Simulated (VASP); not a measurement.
# Dy3GaS2 (Immm) in VASP: single point with PBE

Aim: the single point of Dy3GaS2 with PBE.

Everything below comes from runs of VASP 6.6.1. Logs are shortened: lines on timing, memory, paths and dates and some standing lists are left out, and cuts for length are marked.

**1. The cell of the first run**

It takes space group Immm (No. 71, orthorhombic). The conventional cell has a = 5.712 Å, b = 8.945 Å, c = 9.495 Å, α = 90.00°, β = 90.00°, γ = 90.00°. Dy (site symmetry mm2) has 2 S at 2.58 Å and 1 Ga at 2.90 Å within 3.4 Å. Dy (site symmetry mmm) has 2 S at 2.66 Å and 2 Ga at 2.86 Å within 3.5 Å. Ga (site symmetry mmm) has 4 Dy at 2.86 to 2.90 Å and 4 S at 3.90 Å within 4.0 Å. S (site symmetry m2m) has 3 Dy at 2.58 to 2.66 Å within 3.4 Å.

The cell was generated, and may not be a known phase.

**2. Single point, PBE**

Contents of INCAR:

```
PREC     = Accurate       # precision mode
ENCUT    = 500            # plane-wave cutoff, eV
EDIFF    = 1E-6           # SCF threshold, eV
ISMEAR   = 0              # smearing method
SIGMA    = 0.2            # smearing width, eV
LREAL    = F              # projectors in reciprocal space
LASPH    = T              # aspherical terms in the spheres
NELM     = 200            # most SCF steps
ALGO     = Normal         # electronic algorithm
ISIF     = 2              # what is computed and relaxed
LWAVE    = F              # write WAVECAR
LCHARG   = T              # write CHGCAR
GGA      = PE             # functional
LELF     = T              # ELF
LVHAR    = T            
NBANDS   = 35             # bands
GGA_COMPAT= F            
LMAXMIX  = 6              # l up to which the mixer works
```

Contents of KPOINTS:

```
Automatic mesh
0
Gamma
  4 4 4
```

Contents of POSCAR:

```
Dy3GaS2
1.0
   -2.8558730573      4.7476253483      4.4724195233
    2.8558730573     -4.7476253483      4.4724195233
    2.8558730573      4.7476253483     -4.4724195233
Dy Ga S
3 1 2
Direct
    0.6943164639      0.0000000000      0.6943164639
    0.3056835361      0.0000000000      0.3056835361
    0.0000000000      0.5000000000      0.5000000000
    0.0000000000      0.0000000000      0.0000000000
    0.7023369649      0.2023369649      0.5000000000
    0.2976630351      0.7976630351      0.5000000000
```

Potentials or basis: VASP PAW PBE potentials, release 64 (Dy_3, Ga_d, S), 4f in core.

Launch:

```bash
> cat potpaw_PBE.64/Dy_3/POTCAR potpaw_PBE.64/Ga_d/POTCAR potpaw_PBE.64/S/POTCAR > POTCAR
> mpirun -np 1 vasp_std > vasp.out
```

OUTCAR:

```text
PREC = Accurate
   ENCUT = 500
   EDIFF = 1E-6
   ISMEAR = 0
   LREAL = F
   LASPH = T
   NELM = 200
   ISIF = 2
   GGA = PE

 ion  position               nearest neighbor table
   1  0.694  0.000  0.694-   5 2.58   6 2.58   4 2.90   2 3.69
   2  0.306  0.000  0.306-   5 2.58   6 2.58   4 2.90   1 3.69
   3  0.000  0.500  0.500-   5 2.66   6 2.66   4 2.86   4 2.86
   4  0.000  0.000  0.000-   3 2.86   3 2.86   1 2.90   2 2.90
   5  0.702  0.202  0.500-   1 2.58   2 2.58   3 2.66
   6  0.298  0.798  0.500-   1 2.58   2 2.58   3 2.66

  LATTYP: Found a body centered orthorhombic cell.
 ALAT       =     5.7117461146
 B/A-ratio  =     1.5660428295
 C/A-ratio  =     1.6624076957

  Lattice vectors:

 A1 = (   2.8558730573,  -4.7476253483,  -4.4724195233)
 A2 = (  -2.8558730573,  -4.7476253483,   4.4724195233)
 A3 = (  -2.8558730573,   4.7476253483,  -4.4724195233)

Analysis of symmetry for initial positions (statically):
=====================================================================
 Subroutine PRICEL returns:
 Original cell was already a primitive cell.

 Routine SETGRP: Setting up the symmetry group for a
 body centered orthorhombic supercell.

 Subroutine GETGRP returns: Found  8 space group operations
 (whereof  8 operations were pure point group operations)
 out of a pool of  8 trial point group operations.

The static configuration has the point symmetry D_2h.

Analysis of symmetry for dynamics (positions and initial velocities):
=====================================================================
 Subroutine PRICEL returns:
 Original cell was already a primitive cell.

 Routine SETGRP: Setting up the symmetry group for a
 body centered orthorhombic supercell.

 Subroutine GETGRP returns: Found  8 space group operations
 (whereof  8 operations were pure point group operations)
 out of a pool of  8 trial point group operations.

The dynamic configuration has the point symmetry D_2h.

 Subroutine INISYM returns: Found  8 space group operations
 (whereof  8 operations are pure point group operations),
 and found     1 'primitive' translations

----------------------------------------------------------------------------------------

                                     Primitive cell

  volume of cell :     242.5593

  direct lattice vectors                    reciprocal lattice vectors
    -2.855873057  4.747625348  4.472419523     0.000000000  0.105315808  0.111796310
     2.855873057 -4.747625348  4.472419523     0.175077810  0.000000000  0.111796310
     2.855873057  4.747625348 -4.472419523     0.175077810  0.105315808  0.000000000

  length of vectors
     7.120287477  7.120287477  7.120287477     0.153589825  0.207727356  0.204312650

  position of ions in fractional coordinates (direct lattice)
     0.694316464  0.000000000  0.694316464
     0.305683536  0.000000000  0.305683536
     0.000000000  0.500000000  0.500000000
     0.000000000  0.000000000  0.000000000
     0.702336965  0.202336965  0.500000000
     0.297663035  0.797663035  0.500000000

  ion indices of the primitive-cell ions
   primitive index   ion index
                 1           1
                 2           2
                 3           3
                 4           4
                 5           5
                 6           6

----------------------------------------------------------------------------------------

 KPOINTS: Automatic mesh

Automatic generation of k-mesh.
 Grid dimensions read from file:
 generate k-points for:    4    4    4

 Generating k-lattice:

  Cartesian coordinates                     Fractional coordinates (reciprocal lattice)
     0.000000000  0.026328952  0.027949078     0.250000000  0.000000000  0.000000000
     0.043769452  0.000000000  0.027949078     0.000000000  0.250000000  0.000000000
     0.043769452  0.026328952  0.000000000     0.000000000  0.000000000  0.250000000

  Length of vectors
     0.038397456  0.051931839  0.051078162

  Shift w.r.t. Gamma in fractional coordinates (k-lattice)
     0.000000000  0.000000000  0.000000000

 Subroutine IBZKPT returns following result:
 ===========================================

 Found     18 irreducible k-points:

 Following reciprocal coordinates:
            Coordinates               Weight
  0.000000  0.000000  0.000000      1.000000
  0.250000  0.000000  0.000000      4.000000
  0.500000  0.000000  0.000000      2.000000
  0.000000  0.250000  0.000000      4.000000
  0.250000  0.250000  0.000000      8.000000
  0.500000  0.250000 -0.000000      8.000000
[... 10 lines left out ...]
 -0.250000 -0.250000  0.250000      2.000000
  0.500000  0.500000  0.500000      1.000000
   k-points           NKPTS =     18   k-points in BZ     NKDIM =     18   number of bands    NBANDS=     35
   number of dos      NEDOS =    301   number of ions     NIONS =      6
   total plane-waves  NPLWV = 157464
   dimension x,y,z NGX =    54 NGY =   54 NGZ =   54
   dimension x,y,z NGXF=   108 NGYF=  108 NGZF=  108
   ions per type =               3   1   2
   NGX,Y,Z   is equivalent  to a cutoff of  12.61, 12.61, 12.61 a.u.
   NGXF,Y,Z  is equivalent  to a cutoff of  25.22, 25.22, 25.22 a.u.
 SYSTEM =  unknown system
   PREC   = accura    normal or accurate (medium, high low for compatibility)
   ISTART =      0    job   : 0-new  1-cont  2-samecut
   ICHARG =      2    charge: 1-file 2-atom 10-const
   ISPIN  =      1    spin polarized calculation?
   LNONCOLLINEAR =      F non collinear calculations
   LSORBIT =      F    spin-orbit coupling
   LASPH  =      T    aspherical Exc in radial PAW
   ENCUT  =  500.0 eV  36.75 Ry    6.06 a.u.  12.98 12.98 12.98*2*pi/ulx,y,z
   NELM   =    200;   NELMIN=  2; NELMDL= -5     # of ELM steps
   EDIFF  = 0.1E-05   stopping-criterion for ELM
   LREAL  =      F    real-space projection
   EDIFFG = 0.1E-04   stopping-criterion for IOM
   NSW    =      0    number of steps for IOM
   IBRION =     -1    ionic relax: 0-MD 1-quasi-New 2-CG
   NFREE  =      0    steps in history (QN), initial steepest desc. (CG)
   ISIF   =      2    stress and relaxation
   ISYM   =      2    0-nonsym 1-usesym 2-fastsym
   POTIM  = 0.5000    time-step for ionic-motion
   TEBEG  =    0.0;   TEEND  =   0.0 temperature during run
   PSTRESS=    0.0 pullay stress
   NELECT =      52.0000    total number of electrons
   NUPDOWN=      -1.0000    fix difference up-down
   EMIN   =  10.00;   EMAX   =-10.00  energy-range for DOS
   EFERMI =   0.00;   METHOD = LEGACY
   ISMEAR =     0;   SIGMA  =   0.20  broadening in eV -4-tet -1-fermi 0-gaus
   EFERMI_NEDOS =   21; number of points for ismear=-14 and -15
   IALGO  =     38    algorithm
   IMIX   =      4    mixing-type and parameters
     AMIX     =   0.40;   BMIX     =  1.00
     AMIX_MAG =   1.60;   BMIX_MAG =  1.00
  volume/ion in A,a.u.               =      40.43       272.81
  Fermi-wavevector in a.u.,A,eV,Ry     =   0.979798  1.851550 13.061656  0.960005
  Thomas-Fermi vector in A             =   2.110679
   LORBIT       =      0    0 simple, 1 ext, 2 COOP (PROOUT), +10 PAW based schemes
   GGA     = PE    functional components
   LHFCALC =     F    Hartree Fock is set to
   AEXX    =    0.0000 exact exchange contribution
   IVDW    =     0    specifies the selected vdW correction
   LEPSILON=     F    determine dielectric tensor
   LRPA    =     F    only Hartree local field effects (RPA)
 non-spin polarized calculation
 Gauss-broadening in eV      SIGMA  =   0.20
  energy-cutoff  :      500.00
  volume of cell :      242.56
 maximum number of plane-waves:      6179
 NGX is ok and might be reduce to    54

 number of electron      52.0000003 magnetization

 Free energy of the ion-electron system (eV)
  ---------------------------------------------------
  ext. energy  EPLUGINS =         0.00000000
  ---------------------------------------------------
  free energy    TOTEN  =       -28.07581924 eV

  energy without entropy =      -27.95380595  energy(sigma->0) =      -28.01481260

 E-fermi :   1.6478     XC(G=0):  -7.5945

 val. band max:        1.6472584609   @ k =   0.5000   0.0000   0.0000
 cond. band min:       1.6559525331   @ k =   0.5000   0.2500  -0.0000
 fundamental gap:      0.0086940723
 Fermi energy:         1.6477861717

 k-point     1 :       0.0000    0.0000    0.0000
  band No.  band energies     occupation
      1     -22.9870      2.00000
      2     -22.9594      2.00000
      3     -22.9466      2.00000
      4     -22.9450      2.00000
      5     -22.8590      2.00000
      6     -22.6768      2.00000
[... 27 lines left out ...]
     34       3.8463      0.00000
     35       3.9699      0.00000

 k-point     2 :       0.2500    0.0000    0.0000
  band No.  band energies     occupation
      1     -22.9875      2.00000
      2     -22.9593      2.00000
      3     -22.9468      2.00000
      4     -22.9443      2.00000
      5     -22.8582      2.00000
      6     -22.6777      2.00000
[... 27 lines left out ...]
     34       3.9077      0.00000
     35       4.1675      0.00000

 k-point     3 :       0.5000    0.0000    0.0000
  band No.  band energies     occupation
      1     -22.9879      2.00000
      2     -22.9592      2.00000
      3     -22.9469      2.00000
      4     -22.9436      2.00000
      5     -22.8574      2.00000
      6     -22.6787      2.00000
[... 27 lines left out ...]
     34       3.9351      0.00000
     35       4.2130      0.00000

 k-point     4 :       0.0000    0.2500    0.0000
  band No.  band energies     occupation
      1     -22.9874      2.00000
      2     -22.9597      2.00000
      3     -22.9476      2.00000
      4     -22.9442      2.00000
      5     -22.8605      2.00000
      6     -22.6755      2.00000
[... 27 lines left out ...]
     34       3.8079      0.00000
     35       3.9105      0.00000

 k-point     5 :       0.2500    0.2500    0.0000
  band No.  band energies     occupation
      1     -22.9879      2.00000
      2     -22.9602      2.00000
      3     -22.9472      2.00000
      4     -22.9435      2.00000
      5     -22.8589      2.00000
      6     -22.6776      2.00000
[... 410 lines left out ...]
 k-point    16 :       0.5000   -0.2500    0.2500
  band No.  band energies     occupation
      1     -22.9895      2.00000
      2     -22.9599      2.00000
      3     -22.9463      2.00000
      4     -22.9429      2.00000
      5     -22.8586      2.00000
      6     -22.6773      2.00000
[... 27 lines left out ...]
     34       4.0618      0.00000
     35       4.1965      0.00000

 k-point    17 :      -0.2500   -0.2500    0.2500
  band No.  band energies     occupation
      1     -22.9879      2.00000
      2     -22.9600      2.00000
      3     -22.9461      2.00000
      4     -22.9436      2.00000
      5     -22.8602      2.00000
      6     -22.6764      2.00000
[... 27 lines left out ...]
     34       3.9250      0.00000
     35       4.0616      0.00000

 k-point    18 :       0.5000    0.5000    0.5000
  band No.  band energies     occupation
      1     -22.9910      2.00000
      2     -22.9605      2.00000
      3     -22.9456      2.00000
      4     -22.9422      2.00000
      5     -22.8598      2.00000
      6     -22.6760      2.00000
[... 27 lines left out ...]
     34       3.8414      0.00000
     35       4.5729      0.00000

------------------------ aborting loop because EDIFF is reached ----------------------------------------

  FORCE on cell =-STRESS in cart. coord.  units (eV):
  Direction    XX          YY          ZZ          XY          YZ          ZX
  --------------------------------------------------------------------------------------
  -------------------------------------------------------------------------------------
  Total        0.0015463      0.2873720      0.1903160      0.0000000      0.0000000      0.0000000
  in kB        0.0102139      1.8981792      1.2570946      0.0000000      0.0000000      0.0000000
  external PRESSURE =       1.0551626 kB  Pullay stress =       0.0000000 kB

 VOLUME and BASIS-vectors are now :
 -----------------------------------------------------------------------------
  energy-cutoff  :      500.00
  volume of cell :      242.56
      direct lattice vectors                 reciprocal lattice vectors
    -2.855873057  4.747625348  4.472419523     0.000000000  0.105315808  0.111796310
     2.855873057 -4.747625348  4.472419523     0.175077810  0.000000000  0.111796310
     2.855873057  4.747625348 -4.472419523     0.175077810  0.105315808  0.000000000

 POSITION                                       TOTAL-FORCE (eV/Angst)
 -----------------------------------------------------------------------------------
      0.00000      6.59271      0.00000        -0.000000      0.015848      0.000000
      0.00000      2.90254      0.00000         0.000000     -0.015848     -0.000000
      2.85587      0.00000      0.00000        -0.000000     -0.000000      0.000000
      0.00000      0.00000      0.00000        -0.000000     -0.000000      0.000000
      0.00000      4.74763      1.80987         0.000000      0.000000      0.029219
      2.85587      0.00000      2.66255        -0.000000     -0.000000     -0.029219
 -----------------------------------------------------------------------------------
    total drift:                                0.000000      0.000000     -0.000000

  FREE ENERGIE OF THE ION-ELECTRON SYSTEM (eV)
  ---------------------------------------------------
  free  energy   TOTEN  =       -28.0758192416 eV

  energy  without entropy=      -27.9538059538  energy(sigma->0) =      -28.01481260
```

Wall time 3.7 min (1 thread of Intel Xeon Platinum 8488C (Sapphire Rapids), shared host); peak memory 0.47 GiB.

What came out:

| Property | Result |
| --- | --- |
| Free energy | -28.0758 eV |
| Pressure | 0.1 GPa |
| Largest force | 0.029 eV/Å |
| Band gap on the k mesh | zero (bands 26 and 27 overlap by 0.32 eV) |

Forces on the atoms (eV/Å):
```
Dy   0.000  0.016  0.000
Dy   0.000 -0.016  0.000
Dy   0.000  0.000  0.000
Ga   0.000  0.000  0.000
S    0.000  0.000  0.029
S    0.000  0.000 -0.029
```

Stress tensor (GPa, compression positive):
```
0.00 0.00 0.00
0.00 0.19 0.00
0.00 0.00 0.13
```

Levels at points of the mesh, in eV from the Fermi level:
```tsv
k point	band 22	band 23	band 24	band 25	band 26	band 27	band 28	band 29	band 30	band 31
(0.00, 0.00, 0.00)	-3.31	-3.30	-1.17	-1.12	0.27	0.35	0.40	0.57	0.58	0.77
(0.50, 0.00, 0.00)	-3.44	-3.10	-1.28	-0.55	0.00	0.15	0.20	0.67	1.03	1.42
(0.00, 0.50, 0.00)	-3.70	-2.97	-1.90	-1.40	-0.10	0.45	0.54	0.81	0.93	1.27
(0.50, 0.50, 0.00)	-3.37	-3.31	-2.00	-1.31	0.07	0.26	0.67	0.89	0.98	1.08
(0.50, 0.50, 0.50)	-3.31	-3.12	-0.87	-0.70	-0.28	0.21	0.42	0.55	0.99	1.00
```

Caveat: spin-orbit coupling is left out, which moves the levels of the heavy elements; the 4f electrons are frozen in the core, so they carry no moment and show no levels; the run has no spin polarisation. Spin polarisation is off, so any magnetic state and its effect on volume and gap are missing.
